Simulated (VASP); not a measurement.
A run of VASP 6.6.1 is set up as follows.

The input INCAR:

```
SYSTEM = P
PREC = Accurate
ENCUT = 500
EDIFF = 1E-7
ISMEAR = 0
SIGMA = 0.1
LREAL = .False.
LASPH = .True.
NELM = 120
ALGO = Normal
ISIF = 3
LWAVE = .False.
LCHARG = .False.
GGA = PS
IVDW = 12
IBRION = 2
NSW = 70
EDIFFG = -0.004
PSTRESS = 75.0
GGA_COMPAT = .False.
NELMIN = 4
```

The input KPOINTS:

```
regular mesh
0
Gamma
  18 18 18
  0 0 0
```

The input POSCAR:

```
P
1.0
    2.3311082274      0.0000000000      0.0000000000
    0.0000000000      2.3311082274      0.0000000000
    0.0000000000      0.0000000000      2.3311082274
P
1
Direct
    0.0000000000      0.0000000000      0.0000000000
```

Potentials or basis: VASP PAW PBE potentials, release 64 (P).

Command:

```sh
$ cat potpaw_PBE.64/P/POTCAR > POTCAR
$ mpirun -np 1 vasp_std > vasp.out
```

**Question.** What does it give for the band gap on the k mesh?

**Answer.** Zero (an odd number of electrons rules out a gap without spin polarisation).

**Question.** What does it give for the dispersion energy per atom?

**Answer.** -0.436 eV.

**Question.** Predict the space group after relaxing (to 0.1 Å).

**Answer.** Pm-3m (No. 221).

**Question.** Predict the relaxed volume.

**Answer.** 13.03 Å³/atom.

The path:
```
step  energy change (eV)  largest force (eV/Å)  pressure (GPa)  volume (Å³)
   1              0.0000                0.0000           12.62        12.67
   2             -0.0348                0.0000            2.56        13.42
   3             -0.0225                0.0000            7.49        13.03
```

Caveat: the cell is relaxed towards a set pressure, so the run minimises the enthalpy, not the energy; the PAW data sets were made with another functional, which shifts forces and pressure a little; an odd number of electrons without spin polarisation forces a metal; a magnetic or distorted state may lie lower.

Timing: the PBEsol+D3(BJ) cell relaxation behind this needed 21 s on one MPI rank of Intel Xeon (Emerald Rapids). The host was shared, so the time is rough.
